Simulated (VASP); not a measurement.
GaP: single point with LDA

System: GaP, a slab with vacuum.

```
CELL_PARAMETERS angstrom
3.68400 0.00000 0.00000
-1.84200 3.19044 0.00000
0.00000 0.00000 28.00000
ATOMIC_POSITIONS crystal
Ga 0.33333 0.66667 0.51786
P 0.66667 0.33333 0.48214
```

```json
{
 "Program": "VASP 6.6.1",
 "Task": "single point",
 "Functional": "LDA",
 "Potentials or basis": "VASP PAW LDA potentials, release 64 (Ga_d, P)",
 "Cutoff": "400 eV",
 "k mesh": "9 × 9 × 1",
 "Occupations": "gaussian, width 0.02 eV",
 "Spin": "no spin polarisation",
 "Dipole correction": "yes",
 "Further INCAR settings": "ALGO = Normal; EDIFF = 1e-06; NBANDS = 16; NELMDL = -8"
}
```

- Largest force: 2.290 eV/Å
- Band gap on the k mesh: 0.10 eV (least direct gap 0.56 eV)

Forces in eV/Å, atoms in the order of the input:
```
Ga   0.000  0.000 -2.290
P    0.000  0.000  2.290
```

Levels at points of the mesh, in eV from the valence-band top:
```tsv
k point	band 7	band 8	band 9	band 10	band 11	band 12
(0.00, 0.00, 0.00)	-4.49	0.00	0.00	0.56	2.94	3.39
```

Wall time 64 s on 1 thread of Intel Xeon 8481C, on a shared host, peak memory 0.27 GiB.

Caveat: semilocal functionals underestimate gaps, and a narrow one can read as zero.
